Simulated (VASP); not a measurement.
# Cr: single point with LDA

The system is Cr.

```
Cr
1.0
     2.41475    0.00000    0.00000
    -0.80492    2.27665    0.00000
     0.80492    1.13832    1.97164
Cr
1
Cartesian
  0.0000 0.0000 0.0000
```

```
Program                : VASP 6.6.1
Task                   : single point
Functional             : LDA
Potentials or basis    : VASP PAW LDA potentials, release 64 (Cr_pv)
Cutoff                 : 520 eV
k mesh                 : 15 × 15 × 17
Occupations            : gaussian, width 0.1 eV
Spin                   : no spin polarisation
Dipole correction      : no
Further INCAR settings : ALGO = Fast; EDIFF = 1e-07; NBANDS = 12; ISYM = 0
```

```yaml
Pressure: 0.0 GPa
Band_gap_on_the_k_mesh: zero (bands 6 and 7 overlap by 3.57 eV)
```

Levels at points of the mesh, in eV from the Fermi level:
| k point | band 2 | band 3 | band 4 | band 5 | band 6 | band 7 | band 8 | band 9 | band 10 | band 11 |
| --- | --- | --- | --- | --- | --- | --- | --- | --- | --- | --- |
| (0.00, 0.00, 0.00) | -42.26 | -42.25 | -8.03 | -1.02 | -1.02 | -1.02 | 1.16 | 1.16 | 5.38 | 22.80 |

Run time: 2.7 min on 1 thread of Intel(R) Xeon(R) Platinum 8559C (Emerald Rapids) (shared host), peak memory 0.34 GiB.

Caveat: the run has no spin polarisation. Spin polarisation is off, so any magnetic state and its effect on volume and gap are missing.
